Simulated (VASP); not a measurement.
Set up this calculation in VASP 6.6.1, as the native input.

- Task: single point
- Functional: PBEsol
- Potentials or basis: VASP PAW PBE potentials, release 64 (Zn)
- Cutoff: 500 eV
- k mesh: 6 × 6 × 6
- Occupations: fermi-dirac, width 0.1 eV
- Spin: no spin polarisation
- Dipole correction: no
- Further INCAR settings: ALGO = Normal; EDIFF = 1e-06; NBANDS = 32

The structure of Zn lies in POSCAR:

```
Zn
1.0
    3.8349346020      0.0000000000      0.0000000000
    0.0000000000      3.8349346020      0.0000000000
    0.0000000000      0.0000000000      3.8349346020
Zn
4
Direct
    0.0000000000      0.0000000000      0.0000000000
    0.0000000000      0.5000000000      0.5000000000
    0.5000000000      0.0000000000      0.5000000000
    0.5000000000      0.5000000000      0.0000000000
```

This isn't the form of Zn at room conditions, which is hcp.

These files were run (other wordings do the same):

INCAR

```
SYSTEM = Zn
PREC = Accurate
ENCUT = 500
EDIFF = 1E-6
ISMEAR = -1
SIGMA = 0.1
LREAL = .FALSE.
LASPH = .TRUE.
NELM = 120
ALGO = Normal
ISIF = 2
LWAVE = .FALSE.
LCHARG = .FALSE.
GGA = PS
NBANDS = 32
GGA_COMPAT = .FALSE.
```

KPOINTS

```
regular mesh
0
G
  6 6 6
  0 0 0
```

Potentials or basis: VASP PAW PBE potentials, release 64 (Zn).

Command:

```sh
$ cat potpaw_PBE.64/Zn/POTCAR > POTCAR
$ mpirun -np 1 vasp_std > vasp.out
```

It gave:

| Property | Result |
| --- | --- |
| Pressure | 0.5 GPa |
| Band gap on the k mesh | zero (bands 24 and 25 overlap by 3.55 eV) |

Caveat: the PAW data sets were made with another functional, which shifts forces and pressure a little.

Wall time 18 s on 1 thread of Intel Xeon 8481C (shared host), peak memory 0.16 GiB.
